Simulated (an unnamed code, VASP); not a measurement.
## One calculation of H, two programs

```xyz
2
Lattice="-1.7638 1.7529 2.1829 1.7529 -1.7638 2.1829 1.7550 1.7550 -2.1917" Properties=species:S:1:pos:R:3 pbc="T T T"
H    -0.0100   -0.0100    3.9861
H    -0.0009   -0.0009    0.3797
```

Change from the starting cell: equal xy, yz and zx engineering shears of -0.5 %, PAW files.

Alike in both runs: functional PBEsol; k mesh 10 × 10 × 10; no spin polarisation.

The unnamed code relaxed the structure, and its values are those at the end. VASP's run is a single point on that final structure, the one shown.

|  | VASP | unnamed code |
| --- | --- | --- |
| version | VASP 6.6.1 | unnamed code |
| potentials or method | VASP PAW PBE potentials, release 64 (H) | PAW with the unnamed code's default frozen-core files, scalar-relativistic |
| plane-wave cutoff (eV) | 500 | 420 |
| occupations | gaussian, width 0.01 eV | fixed |
| valence electrons in the cell | 2 | 2 |

VASP gave:

| Item | Value |
| --- | --- |
| gap on the k mesh at the Fermi level (eV) | 8.84 |
| pressure (GPa) | -0.2 |
| rms of the force components (eV/Å) | 0.003 |

Task: Which values does the unnamed code return?

Result: gap on the k mesh at the Fermi level (eV): 8.84; pressure (GPa): 0.0; rms of the force components (eV/Å): 0.001.

VASP's potentials were made for PBE, not for PBEsol.

Cost of the runs:

|  | unnamed code | VASP |
| --- | --- | --- |
| wall time | 3.9 s | not given |
| run on | 1 thread | 1 core |
| processor | Arm Neoverse V1 | Intel Xeon Platinum 8375C (Ice Lake) |
| launch command | `dft run input.yaml --threads 1 --pin off --max-ram 3072MiB --backend cpu --events-out ev --progress --plain --runs-dir out` | `mpirun -np 1 vasp_std > vasp.out` |

Each time is that of a single run on a host shared with other jobs, which can slow it. The unnamed code's time covers its whole relaxation. The unnamed code was a development build. These times show the scale of the cost.
